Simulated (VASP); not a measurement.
# ZnCu (R3m) in VASP: single point with LDA

Aim: the single point of ZnCu with LDA.

All numbers are computed with VASP 6.6.1; they aren't measurements. Logs are shortened: lines on timing, memory, paths and dates and some standing lists are left out, and cuts for length are marked.

### 1 The cell of the first run

Symmetry: R3m, No. 160, trigonal system. Conventional cell: a = 4.165 Å, b = 4.165 Å, c = 5.101 Å, α = 90.00°, β = 90.00°, γ = 120.00°. Within 3.3 Å of Zn (site symmetry 3m) lie 8 Cu at 2.49 to 2.61 Å and 6 Zn at 2.94 Å. Within 3.3 Å of Cu (site symmetry 3m) lie 8 Zn at 2.49 to 2.61 Å and 6 Cu at 2.94 Å.

### 2 Single point, LDA

File INCAR:

```
SYSTEM = ZnCu
PREC = Accurate
ENCUT = 820
EDIFF = 1E-6
ISMEAR = 0
SIGMA = 0.15
LREAL = .FALSE.
LASPH = .TRUE.
NELM = 120
ALGO = Normal
ISIF = 2
LWAVE = .FALSE.
LCHARG = .FALSE.
NBANDS = 22
GGA_COMPAT = .FALSE.
```

File KPOINTS:

```
Automatic mesh
0
G
  16 16 16
  0 0 0
```

File POSCAR:

```
ZnCu
1.0
    2.9450000000      0.0000000000      0.0000000000
    0.0000000000      2.9450000000      0.0000000000
    0.0000000000      0.0000000000      2.9450000000
Zn Cu
1 1
Direct
    0.4877472354      0.4877472354      0.4877472354
    0.0000000000      0.0000000000      0.0000000000
```

Potentials or basis: VASP PAW LDA potentials, release 64 (Zn, Cu_sv_GW).

On the command line:

```
cat potpaw_LDA.64/Zn/POTCAR potpaw_LDA.64/Cu_sv_GW/POTCAR > POTCAR
mpirun -np 1 vasp_std > vasp.out
```

OUTCAR:

```text
SYSTEM = ZnCu
   PREC = Accurate
   ENCUT = 820
   EDIFF = 1E-6
   ISMEAR = 0
   LREAL = .FALSE.
   LASPH = .TRUE.
   NELM = 120
   ISIF = 2

 ion  position               nearest neighbor table
   1  0.488  0.488  0.488-   2 2.49   2 2.53   2 2.53   2 2.53   2 2.57   2 2.57   2 2.57   2 2.61

   2  0.000  0.000  0.000-   1 2.49   1 2.53   1 2.53   1 2.53   1 2.57   1 2.57   1 2.57   1 2.61

  LATTYP: Found a simple cubic cell.
 ALAT       =     2.9450000000

  Lattice vectors:

 A1 = (   2.9450000000,   0.0000000000,   0.0000000000)
 A2 = (   0.0000000000,   2.9450000000,   0.0000000000)
 A3 = (   0.0000000000,   0.0000000000,   2.9450000000)

Analysis of symmetry for initial positions (statically):
=====================================================================
 Subroutine PRICEL returns:
 Original cell was already a primitive cell.

 Routine SETGRP: Setting up the symmetry group for a
 simple cubic supercell.

 Subroutine GETGRP returns: Found  6 space group operations
 (whereof  6 operations were pure point group operations)
 out of a pool of 48 trial point group operations.

The static configuration has the point symmetry C_3v.

Analysis of symmetry for dynamics (positions and initial velocities):
=====================================================================
 Subroutine PRICEL returns:
 Original cell was already a primitive cell.

 Routine SETGRP: Setting up the symmetry group for a
 simple cubic supercell.

 Subroutine GETGRP returns: Found  6 space group operations
 (whereof  6 operations were pure point group operations)
 out of a pool of 48 trial point group operations.

The dynamic configuration has the point symmetry C_3v.

 Subroutine INISYM returns: Found  6 space group operations
 (whereof  6 operations are pure point group operations),
 and found     1 'primitive' translations

----------------------------------------------------------------------------------------

                                     Primitive cell

  volume of cell :      25.5421

  direct lattice vectors                    reciprocal lattice vectors
     2.945000000  0.000000000  0.000000000     0.339558574  0.000000000  0.000000000
     0.000000000  2.945000000  0.000000000     0.000000000  0.339558574  0.000000000
     0.000000000  0.000000000  2.945000000     0.000000000  0.000000000  0.339558574

  length of vectors
     2.945000000  2.945000000  2.945000000     0.339558574  0.339558574  0.339558574

  position of ions in fractional coordinates (direct lattice)
[... 77 lines left out ...]
   ENCUT  =  820.0 eV  60.27 Ry    7.76 a.u.   6.88  6.88  6.88*2*pi/ulx,y,z
   NELM   =    120;   NELMIN=  2; NELMDL= -5     # of ELM steps
   EDIFF  = 0.1E-05   stopping-criterion for ELM
   LREAL  =      F    real-space projection
   EDIFFG = 0.1E-04   stopping-criterion for IOM
   NSW    =      0    number of steps for IOM
   IBRION =     -1    ionic relax: 0-MD 1-quasi-New 2-CG
   NFREE  =      0    steps in history (QN), initial steepest desc. (CG)
   ISIF   =      2    stress and relaxation
   ISYM   =      2    0-nonsym 1-usesym 2-fastsym
   POTIM  = 0.5000    time-step for ionic-motion
   TEBEG  =    0.0;   TEEND  =   0.0 temperature during run
   PSTRESS=    0.0 pullay stress
   NELECT =      31.0000    total number of electrons
   NUPDOWN=      -1.0000    fix difference up-down
   EMIN   =  10.00;   EMAX   =-10.00  energy-range for DOS
   EFERMI =   0.00;   METHOD = LEGACY
   ISMEAR =     0;   SIGMA  =   0.15  broadening in eV -4-tet -1-fermi 0-gaus
   EFERMI_NEDOS =   21; number of points for ismear=-14 and -15
   IALGO  =     38    algorithm
   IMIX   =      4    mixing-type and parameters
     AMIX     =   0.40;   BMIX     =  1.00
     AMIX_MAG =   1.60;   BMIX_MAG =  1.00
  volume/ion in A,a.u.               =      12.77        86.18
  Fermi-wavevector in a.u.,A,eV,Ry     =   1.746265  3.299962 41.490160  3.049441
  Thomas-Fermi vector in A             =   2.817792
   LORBIT       =      0    0 simple, 1 ext, 2 COOP (PROOUT), +10 PAW based schemes
   GGA     = CA    functional components
   LHFCALC =     F    Hartree Fock is set to
   AEXX    =    0.0000 exact exchange contribution
   IVDW    =     0    specifies the selected vdW correction
   LEPSILON=     F    determine dielectric tensor
   LRPA    =     F    only Hartree local field effects (RPA)
 non-spin polarized calculation
 Gauss-broadening in eV      SIGMA  =   0.15
  energy-cutoff  :      820.00
  volume of cell :       25.54
 maximum number of plane-waves:      1406
   NGX = 13   NGY = 13   NGZ = 13

 number of electron      30.9999978 magnetization

 Free energy of the ion-electron system (eV)
  ---------------------------------------------------
  ext. energy  EPLUGINS =         0.00000000
  ---------------------------------------------------
  free energy    TOTEN  =        -6.88216828 eV

  energy without entropy =       -6.87545590  energy(sigma->0) =       -6.87881209

 E-fermi :   5.2277     XC(G=0): -13.0917

 val. band max:        5.2270692524   @ k =   0.4375   0.4375   0.3125
 cond. band min:       5.2301856998   @ k =  -0.4375   0.4375   0.3125
 fundamental gap:      0.0031164474
 Fermi energy:         5.2277010807

 k-point     1 :       0.0000    0.0000    0.0000
  band No.  band energies     occupation
      1    -106.6819      2.00000
      2     -64.6410      2.00000
      3     -64.6399      2.00000
      4     -64.6399      2.00000
      5      -5.1227      2.00000
      6      -2.6741      2.00000
[... 589 lines left out ...]
     21      19.1447      0.00000
     22      20.0915      0.00000

 [... further k-points ...]

------------------------ aborting loop because EDIFF is reached ----------------------------------------

  FORCE on cell =-STRESS in cart. coord.  units (eV):
  Direction    XX          YY          ZZ          XY          YZ          ZX
  --------------------------------------------------------------------------------------
  -------------------------------------------------------------------------------------
  Total       -1.6138662     -1.6138662     -1.6138662      0.0227889      0.0227889      0.0227889
  in kB     -101.2330244   -101.2330244   -101.2330244      1.4294818      1.4294818      1.4294818
  external PRESSURE =    -101.2330244 kB  Pullay stress =       0.0000000 kB

 VOLUME and BASIS-vectors are now :
 -----------------------------------------------------------------------------
  energy-cutoff  :      820.00
  volume of cell :       25.54
      direct lattice vectors                 reciprocal lattice vectors
     2.945000000  0.000000000  0.000000000     0.339558574  0.000000000  0.000000000
     0.000000000  2.945000000  0.000000000     0.000000000  0.339558574  0.000000000
     0.000000000  0.000000000  2.945000000     0.000000000  0.000000000  0.339558574

 POSITION                                       TOTAL-FORCE (eV/Angst)
 -----------------------------------------------------------------------------------
      1.43642      1.43642      1.43642         0.144245      0.144245      0.144245
      0.00000      0.00000      0.00000        -0.144245     -0.144245     -0.144245
 -----------------------------------------------------------------------------------
    total drift:                                0.000621      0.000621      0.000621

  FREE ENERGIE OF THE ION-ELECTRON SYSTEM (eV)
  ---------------------------------------------------
  free  energy   TOTEN  =        -6.8821682846 eV

  energy  without entropy=       -6.8754558956  energy(sigma->0) =       -6.87881209
```

stdout:

```text
POSCAR found type information on POSCAR ZnCu
 POSCAR found :  2 types and       2 ions
 scaLAPACK will be used
 LDA part: xc-table for (Slater(with rela. corr.)+CA(PZ))
 , standard interpolation
 POSCAR, INCAR and KPOINTS ok, starting setup
 FFT: planning ... GRIDC
 FFT: planning ... GRID_SOFT
 FFT: planning ... GRID
 WAVECAR not read
 entering main loop
```

It took 2.6 min on 1 thread of Intel Xeon 6975P-C (Granite Rapids), shared host; peak memory 0.63 GiB.

Results:

| Property | Result |
| --- | --- |
| Free energy | -6.8822 eV |
| Pressure | -10.1 GPa |
| Largest force | 0.250 eV/Å |
| Band gap on the k mesh | zero (an odd number of electrons rules out a gap without spin polarisation) |

Forces in eV/Å, atoms in the order of the input:
```
Zn   0.144  0.144  0.144
Cu  -0.144 -0.144 -0.144
```

Caveat: the cell differs from its parent crystal (all Zn atoms moved +0.062 Å, as atom 1 towards its neighbour atom 2 (Cu) at 2.550 Å); the cell stands under tension.
